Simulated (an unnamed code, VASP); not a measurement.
WSe2: VASP beside the unnamed code

```
W Se
1.0
    -3.27115    0.00000    0.00000
    -1.63558   -2.83290    0.00000
    -0.81795   -0.47224   13.22067
W Se
2 4
Direct
  0.23943 0.23943 0.56330
  0.65611 0.65611 0.06330
  0.17719 0.17719 0.93669
  0.59387 0.59387 0.43669
  0.30167 0.30167 0.18991
  0.55166 0.55166 0.68991
```

Alike in both runs: task single point; functional PBEsol; k mesh 9 × 9 × 2; occupations gaussian, width 0.05 eV; no spin polarisation.

|  | VASP | unnamed code |
| --- | --- | --- |
| version | VASP 6.6.1 | unnamed code |
| potentials or method | VASP PAW PBE potentials, release 64 (W_sv, Se) | scalar-relativistic, plane waves, PAW |
| plane-wave cutoff (eV) | 520 | 420 |
| valence electrons in the cell | 52 | 92 |

VASP gave:

- gap on the k mesh at the Fermi level (eV): none
- pressure (GPa): 4.8
- traceless stress, the component that is largest in VASP (GPa): 3.89
- rms of the force components (eV/Å): 1.255

Problem. Which values does the unnamed code return?

Solution. gap on the k mesh at the Fermi level (eV): none; pressure (GPa): 4.4; traceless stress, the component that is largest in VASP (GPa): 3.78; rms of the force components (eV/Å): 1.240.

VASP's potentials were made for PBE, not for PBEsol. Atom by atom the forces differ by 0.031 eV/Å (rms over components). A gap of «none» marks a metal or a gap that the smearing closes. VASP's potentials hold 52 valence electrons a cell and the unnamed code's 92, so a difference there can come from the potentials and not from the codes.

Spin-orbit coupling is off throughout.

How long it took:

- unnamed code: 16 s of wall time on 2 threads of an AMD EPYC 7R43 (Zen 3), started by `dft run input.yaml --threads 2 --pin off --max-ram 5120MiB --backend cpu --events-out ev --progress --plain --runs-dir out`.

Each run was timed once on a shared host, so it is rough. A run may also have computed things that aren't shown. The unnamed code was a development build.
